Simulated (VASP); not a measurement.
Input of a VASP 6.6.1 run:

POSCAR

```
PbSe
1.0
    0.0000000000      3.0472465004      3.0472465004
    3.0472465004      0.0000000000      3.0472465004
    3.0472465004      3.0472465004      0.0000000000
Pb Se
1 1
Direct
    0.5000000000      0.5000000000      0.5000000000
    0.0000000000      0.0000000000      0.0000000000
```

Contents of INCAR.step1:

```
  ALGO = Normal
  EDIFF = 1E-4
  ENCUT = 520
  GGA = PE
  ISMEAR = 0
  LASPH = T
  LCHARG = F
  LREAL = F
  LWAVE = T
  NBANDS = 17
  NELM = 100
  PREC = Accurate
  SIGMA = 0.05
```

Contents of INCAR.step2:

```
  ALGO = Normal
  EDIFF = 1E-6
  ENCUT = 520
  ISIF = 2
  ISMEAR = 0
  ISTART = 1
  LASPH = T
  LCHARG = F
  LMIXTAU = T
  LREAL = F
  LWAVE = F
  METAGGA = R2SCAN
  NBANDS = 17
  NELM = 100
  PREC = Accurate
  SIGMA = 0.05
```

The input KPOINTS:

```
k-points
0
Gamma
  10 10 10
```

Potentials or basis: VASP PAW PBE potentials, release 64 (Pb_d, Se).

The run is started by

```console
$ cat potpaw_PBE.64/Pb_d/POTCAR potpaw_PBE.64/Se/POTCAR > POTCAR
$ cp INCAR.step1 INCAR
$ mpirun -np 1 vasp_std > vasp.out
$ cp INCAR.step2 INCAR
$ mpirun -np 1 vasp_std > vasp.out
```

**Question.** Predict the band gap on the k mesh.

**Answer.** 0.53 eV.

**Question.** What does it give for the pressure?

**Answer.** 2.3 GPa.

Caveat: the PAW data sets were made with another functional, which shifts forces and pressure a little; spin-orbit coupling is left out, which moves the levels of the heavy elements. A k mesh can miss the band edges.

Timing: the r2SCAN single point behind this (2 atoms in its input) needed 46 s of wall time on one MPI rank of Intel Xeon 6975P-C (Granite Rapids). The host was shared, so the time is rough.
